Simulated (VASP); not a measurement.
# SnGe2 (P-3m1) in VASP: single point with PBE

Aim: the single point of SnGe2 with PBE.

All numbers are computed with VASP 6.6.1; they aren't measurements. Logs are shortened: lines on timing, memory, paths and dates and some standing lists are left out, and cuts for length are marked.

### Step 1. The cell of the first run

The structure is trigonal, space group P-3m1 (No. 164). The conventional cell has a = 4.240 Å, b = 4.240 Å, c = 10.347 Å, α = 90.00°, β = 90.00°, γ = 120.00°. Ge (site symmetry 3m) has 4 Ge at 2.46 to 2.55 Å within 3.2 Å. Ge (site symmetry 3m) has 1 Ge at 2.46 Å and 3 Sn at 2.62 Å within 3.2 Å. Within 3.5 Å of Sn (site symmetry 3m) lie 3 Ge at 2.62 Å and 1 Sn at 2.83 Å.

### Step 2. Single point, PBE

Input file INCAR:

```
SYSTEM = SnGe2
PREC = Accurate ; ENCUT = 520
EDIFF = 1E-6 ; ISMEAR = -1
SIGMA = 0.02 ; LREAL = .False.
LASPH = .True. ; NELM = 100
ALGO = Normal ; ISIF = 2
LWAVE = .False. ; LCHARG = .False.
GGA = PE ; NBANDS = 51
```

Input file KPOINTS:

```
Automatic mesh
0
Gamma
  12 12 4
  0 0 0
```

Input file POSCAR:

```
SnGe2
1.0
    4.2399101272      0.0000000000      0.0000000000
   -2.1199550636      3.6718698799      0.0000000000
    0.0000000000      0.0000000000     10.3473336624
Ge Sn
4 2
Direct
    0.6666666667      0.3333333333      0.5352774997
    0.3333333333      0.6666666667      0.2272039028
    0.3333333333      0.6666666667      0.4647225003
    0.6666666667      0.3333333333      0.7727960972
    0.0000000000      0.0000000000      0.8631026977
    0.0000000000      0.0000000000      0.1368973023
```

Potentials or basis: VASP PAW PBE potentials, release 64 (Ge_d, Sn_d).

Launch:

```bash
cat potpaw_PBE.64/Ge_d/POTCAR potpaw_PBE.64/Sn_d/POTCAR > POTCAR
mpirun -np 1 vasp_std > vasp.out
```

OUTCAR:

```text
SYSTEM = SnGe2
   PREC = Accurate
   ENCUT = 520
   EDIFF = 1E-6
   ISMEAR = -1
   LREAL = .False.
   LASPH = .True.
   NELM = 100
   ISIF = 2
   GGA = PE

 ion  position               nearest neighbor table
   1  0.667  0.333  0.535-   4 2.46   3 2.55   3 2.55   3 2.55
   2  0.333  0.667  0.227-   3 2.46   6 2.62   6 2.62   6 2.62
   3  0.333  0.667  0.465-   2 2.46   1 2.55   1 2.55   1 2.55
   4  0.667  0.333  0.773-   1 2.46   5 2.62   5 2.62   5 2.62
   5  0.000  0.000  0.863-   4 2.62   4 2.62   4 2.62   6 2.83
   6  0.000  0.000  0.137-   2 2.62   2 2.62   2 2.62   5 2.83

  LATTYP: Found a hexagonal cell.
 ALAT       =     4.2399101272
 C/A-ratio  =     2.4404606117

  Lattice vectors:

 A1 = (   4.2399101272,   0.0000000000,   0.0000000000)
 A2 = (  -2.1199550636,   3.6718698799,   0.0000000000)
 A3 = (   0.0000000000,   0.0000000000,  10.3473336624)

Analysis of symmetry for initial positions (statically):
=====================================================================
 Subroutine PRICEL returns:
 Original cell was already a primitive cell.

 Routine SETGRP: Setting up the symmetry group for a
 hexagonal supercell.

 Subroutine GETGRP returns: Found 12 space group operations
 (whereof 12 operations were pure point group operations)
 out of a pool of 24 trial point group operations.

The static configuration has the point symmetry D_3d.

Analysis of symmetry for dynamics (positions and initial velocities):
=====================================================================
 Subroutine PRICEL returns:
 Original cell was already a primitive cell.

 Routine SETGRP: Setting up the symmetry group for a
 hexagonal supercell.

 Subroutine GETGRP returns: Found 12 space group operations
 (whereof 12 operations were pure point group operations)
 out of a pool of 24 trial point group operations.

The dynamic configuration has the point symmetry D_3d.

 Subroutine INISYM returns: Found 12 space group operations
 (whereof 12 operations are pure point group operations),
 and found     1 'primitive' translations

----------------------------------------------------------------------------------------

                                     Primitive cell

  volume of cell :     161.0914

  direct lattice vectors                    reciprocal lattice vectors
     4.239910127  0.000000000  0.000000000     0.235854056  0.136170403  0.000000000
    -2.119955064  3.671869880  0.000000000     0.000000000  0.272340805  0.000000000
     0.000000000  0.000000000 10.347333662     0.000000000  0.000000000  0.096643254

  length of vectors
     4.239910127  4.239910127 10.347333662     0.272340805  0.272340805  0.096643254

  position of ions in fractional coordinates (direct lattice)
     0.666666667  0.333333333  0.535277500
     0.333333333  0.666666667  0.227203903
     0.333333333  0.666666667  0.464722500
     0.666666667  0.333333333  0.772796097
     0.000000000  0.000000000  0.863102698
     0.000000000  0.000000000  0.136897302

  ion indices of the primitive-cell ions
   primitive index   ion index
                 1           1
                 2           2
                 3           3
                 4           4
                 5           5
                 6           6

----------------------------------------------------------------------------------------

 KPOINTS: Automatic mesh

Automatic generation of k-mesh.
 Grid dimensions read from file:
 generate k-points for:   12   12    4

 Generating k-lattice:

  Cartesian coordinates                     Fractional coordinates (reciprocal lattice)
     0.019654505  0.011347534  0.000000000     0.083333333 -0.000000000  0.000000000
     0.000000000  0.022695067  0.000000000     0.000000000  0.083333333  0.000000000
     0.000000000  0.000000000  0.024160814     0.000000000  0.000000000  0.250000000

  Length of vectors
     0.022695067  0.022695067  0.024160814

  Shift w.r.t. Gamma in fractional coordinates (k-lattice)
     0.000000000  0.000000000  0.000000000

 Subroutine IBZKPT returns following result:
 ===========================================

 Found     69 irreducible k-points:

 Following reciprocal coordinates:
            Coordinates               Weight
  0.000000  0.000000  0.000000      1.000000
  0.083333  0.000000  0.000000      6.000000
  0.166667  0.000000  0.000000      6.000000
  0.250000  0.000000  0.000000      6.000000
  0.333333  0.000000  0.000000      6.000000
  0.416667  0.000000  0.000000      6.000000
[... 16 lines left out ...]
  0.166667  0.000000  0.250000      6.000000
  0.000000  0.166667  0.250000      6.000000
 [... further k-points ...]
   k-points           NKPTS =     69   k-points in BZ     NKDIM =     69   number of bands    NBANDS=     51
   number of dos      NEDOS =    301   number of ions     NIONS =      6
   total plane-waves  NPLWV =  81920
   dimension x,y,z NGX =    32 NGY =   32 NGZ =   80
   dimension x,y,z NGXF=    64 NGYF=   64 NGZF=  160
   ions per type =               4   2
   NGX,Y,Z   is equivalent  to a cutoff of  12.55, 12.55, 12.85 a.u.
   NGXF,Y,Z  is equivalent  to a cutoff of  25.09, 25.09, 25.71 a.u.
 SYSTEM =  SnGe2
   PREC   = accura    normal or accurate (medium, high low for compatibility)
   ISTART =      0    job   : 0-new  1-cont  2-samecut
   ICHARG =      2    charge: 1-file 2-atom 10-const
   ISPIN  =      1    spin polarized calculation?
   LNONCOLLINEAR =      F non collinear calculations
   LSORBIT =      F    spin-orbit coupling
   LASPH  =      T    aspherical Exc in radial PAW
   ENCUT  =  520.0 eV  38.22 Ry    6.18 a.u.   7.88  7.88 19.24*2*pi/ulx,y,z
   NELM   =    100;   NELMIN=  2; NELMDL= -5     # of ELM steps
   EDIFF  = 0.1E-05   stopping-criterion for ELM
   LREAL  =      F    real-space projection
[... 7 lines left out ...]
   TEBEG  =    0.0;   TEEND  =   0.0 temperature during run
   PSTRESS=    0.0 pullay stress
   NELECT =      84.0000    total number of electrons
   NUPDOWN=      -1.0000    fix difference up-down
   EMIN   =  10.00;   EMAX   =-10.00  energy-range for DOS
   EFERMI =   0.00;   METHOD = LEGACY
   ISMEAR =    -1;   SIGMA  =   0.02  broadening in eV -4-tet -1-fermi 0-gaus
   EFERMI_NEDOS =   21; number of points for ismear=-14 and -15
   IALGO  =     38    algorithm
   IMIX   =      4    mixing-type and parameters
     AMIX     =   0.40;   BMIX     =  1.00
     AMIX_MAG =   1.60;   BMIX_MAG =  1.00
  volume/ion in A,a.u.               =      26.85       181.18
  Fermi-wavevector in a.u.,A,eV,Ry     =   1.317682  2.490057 23.623587  1.736285
  Thomas-Fermi vector in A             =   2.447705
   LORBIT       =      0    0 simple, 1 ext, 2 COOP (PROOUT), +10 PAW based schemes
   GGA     = PE    functional components
   LHFCALC =     F    Hartree Fock is set to
   AEXX    =    0.0000 exact exchange contribution
   IVDW    =     0    specifies the selected vdW correction
   LEPSILON=     F    determine dielectric tensor
   LRPA    =     F    only Hartree local field effects (RPA)
 non-spin polarized calculation
  energy-cutoff  :      520.00
  volume of cell :      161.09
 maximum number of plane-waves:      4372
   NGX = 15   NGY = 15   NGZ = 39

 number of electron      83.9999959 magnetization

 Free energy of the ion-electron system (eV)
  ---------------------------------------------------
  ext. energy  EPLUGINS =         0.00000000
  ---------------------------------------------------
  free energy    TOTEN  =       -25.46745097 eV

  energy without entropy =      -25.46679891  energy(sigma->0) =      -25.46712494

 E-fermi :   5.1253     XC(G=0):  -9.4346

 val. band max:        5.1240578620   @ k =   0.0000   0.0833   0.2500
 cond. band min:       5.1547122216   @ k =   0.0000   0.0000   0.0000
 fundamental gap:      0.0306543596
 Fermi energy:         5.1252665268

 k-point     1 :       0.0000    0.0000    0.0000
  band No.  band energies     occupation
      1     -19.7757      2.00000
      2     -19.7757      2.00000
      3     -19.7430      2.00000
      4     -19.7313      2.00000
      5     -19.7313      2.00000
      6     -19.7041      2.00000
[... 43 lines left out ...]
     50       8.4767      0.00000
     51       8.9321      0.00000

 k-point     2 :       0.0833    0.0000    0.0000
  band No.  band energies     occupation
      1     -19.7783      2.00000
      2     -19.7782      2.00000
      3     -19.7453      2.00000
      4     -19.7280      2.00000
      5     -19.7272      2.00000
      6     -19.7017      2.00000
[... 43 lines left out ...]
     50       8.5933      0.00000
     51       8.9011      0.00000

 k-point     3 :       0.1667    0.0000    0.0000
  band No.  band energies     occupation
      1     -19.7839      2.00000
      2     -19.7831      2.00000
      3     -19.7497      2.00000
      4     -19.7209      2.00000
      5     -19.7204      2.00000
      6     -19.6935      2.00000
[... 43 lines left out ...]
     50       9.0181      0.00000
     51       9.0988      0.00000
[... 1027 lines left out ...]
 k-point    23 :       0.1667    0.0000    0.2500
  band No.  band energies     occupation
      1     -19.7839      2.00000
      2     -19.7831      2.00000
      3     -19.7497      2.00000
      4     -19.7209      2.00000
      5     -19.7204      2.00000
      6     -19.6935      2.00000
[... 43 lines left out ...]
     50       9.0490      0.00000
     51       9.1093      0.00000

 k-point    24 :       0.0000    0.1667    0.2500
  band No.  band energies     occupation
      1     -19.7839      2.00000
      2     -19.7831      2.00000
      3     -19.7497      2.00000
      4     -19.7209      2.00000
      5     -19.7204      2.00000
      6     -19.6935      2.00000
[... 43 lines left out ...]
     50       9.1312      0.00000
     51       9.3121      0.00000

 [... further k-points ...]
[... 5 lines left out ...]
  --------------------------------------------------------------------------------------
  -------------------------------------------------------------------------------------
  Total        2.0603474      2.0603474      2.6078200      0.0000000     -0.0000000      0.0000000
  in kB       20.4917307     20.4917307     25.9367650      0.0000000     -0.0000000      0.0000000
  external PRESSURE =      22.3067421 kB  Pullay stress =       0.0000000 kB

 VOLUME and BASIS-vectors are now :
 -----------------------------------------------------------------------------
  energy-cutoff  :      520.00
  volume of cell :      161.09
      direct lattice vectors                 reciprocal lattice vectors
     4.239910127  0.000000000  0.000000000     0.235854056  0.136170403  0.000000000
    -2.119955064  3.671869880  0.000000000     0.000000000  0.272340805  0.000000000
     0.000000000  0.000000000 10.347333662     0.000000000  0.000000000  0.096643254

 POSITION                                       TOTAL-FORCE (eV/Angst)
 -----------------------------------------------------------------------------------
      2.11996      1.22396      5.53869         0.000000      0.000000      0.015164
     -0.00000      2.44791      2.35095        -0.000000     -0.000000     -0.053213
     -0.00000      2.44791      4.80864        -0.000000     -0.000000     -0.015164
      2.11996      1.22396      7.99638        -0.000000      0.000000      0.053213
      0.00000      0.00000      8.93081         0.000000      0.000000      0.042255
      0.00000      0.00000      1.41652        -0.000000      0.000000     -0.042255
 -----------------------------------------------------------------------------------
    total drift:                               -0.000000      0.000000      0.000000

  FREE ENERGIE OF THE ION-ELECTRON SYSTEM (eV)
  ---------------------------------------------------
  free  energy   TOTEN  =       -25.4674509710 eV

  energy  without entropy=      -25.4667989117  energy(sigma->0) =      -25.46712494
```

Wall time 8.2 min (1 thread of Intel Xeon Platinum 8488C (Sapphire Rapids), shared host); peak memory 0.56 GiB.

Results:

| Item | Value |
| --- | --- |
| Free energy | -25.4675 eV |
| Pressure | 2.2 GPa |
| Largest force | 0.053 eV/Å |
| Band gap on the k mesh | zero (bands 42 and 43 overlap by 0.33 eV) |

Forces in eV/Å, atoms in the order of the input:
```
Ge   0.000  0.000  0.015
Ge   0.000  0.000 -0.053
Ge   0.000  0.000 -0.015
Ge   0.000  0.000  0.053
Sn   0.000  0.000  0.042
Sn   0.000  0.000 -0.042
```

Levels at points of the mesh, in eV from the Fermi level:
```csv
k point,band 39,band 40,band 41,band 42,band 43,band 44,band 45,band 46
"(0.00, 0.00, 0.00)",-0.74,-0.74,-0.06,0.03,0.12,0.12,0.76,2.44
"(0.50, 0.00, 0.00)",-2.87,-2.62,-1.71,-1.66,0.63,0.78,1.52,1.56
"(0.00, 0.00, 0.50)",-0.51,-0.38,-0.38,-0.30,-0.30,0.93,0.95,2.94
"(0.50, 0.00, 0.50)",-2.79,-2.21,-1.25,-1.19,0.00,0.72,1.40,2.41
```

Caveat: semilocal functionals underestimate gaps, and a narrow one can read as zero; spin-orbit coupling is left out, which moves the levels of the heavy elements.

The gap in the log of VASP goes by the Fermi energy; the results here count the filled bands.